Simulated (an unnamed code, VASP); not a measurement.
# Two plane-wave programs on Re

```
Re
1.0
     2.77482    0.00000   -0.10170
    -1.38741    2.40307    0.05085
    -0.16435    0.00000    4.48422
Re
2
Direct
  0.33333 0.66667 0.25000
  0.66667 0.33333 0.75000
```

Change from the starting cell: engineering shear strain xz -0.0733, engineering shear strain yz +0.0000.

Alike in both runs: task single point; functional PBE; k mesh 18 × 18 × 10; occupations gaussian, width 0.15 eV; no spin polarisation.

|  | VASP | unnamed code |
| --- | --- | --- |
| version | VASP 6.6.1 | unnamed code |
| potentials or method | VASP PAW PBE potentials, release 64 (Re) | scalar-relativistic, plane waves, PAW |
| plane-wave cutoff (eV) | 520 | 420 |
| valence electrons in the cell | 14 | 30 |

The unnamed code gave:

| Quantity | Value |
| --- | --- |
| gap on the k mesh at the Fermi level (eV) | none |
| pressure (GPa) | 1.5 |
| traceless stress, the component that is largest in VASP (GPa) | 11.65 |
| rms of the force components (eV/Å) | 0.018 |

Task: Which values does VASP return?

Result: gap on the k mesh at the Fermi level (eV): none; pressure (GPa): 1.0; traceless stress, the component that is largest in VASP (GPa): 11.51; rms of the force components (eV/Å): 0.015.

Atom by atom the forces differ by 0.003 eV/Å (rms over components). A gap of «none» marks a metal or a gap that the smearing closes. With one functional, cell and mesh, what is left measures potentials, basis and numerics. VASP's potentials hold 14 valence electrons a cell and the unnamed code's 30, so a difference there can come from the potentials and not from the codes.

Neither program's run includes spin-orbit coupling.

Time and hardware:

- unnamed code: 40 s of wall time on 1 thread of an Arm Neoverse N1, started by `dft run input.yaml --threads 1 --pin off --max-ram 2048MiB --backend cpu --events-out ev --progress --plain --runs-dir out`.

Each run was timed once on a host shared with other jobs, which can slow it. A time includes anything else that the run computed. The unnamed code was a development build. These times show the scale of the cost.
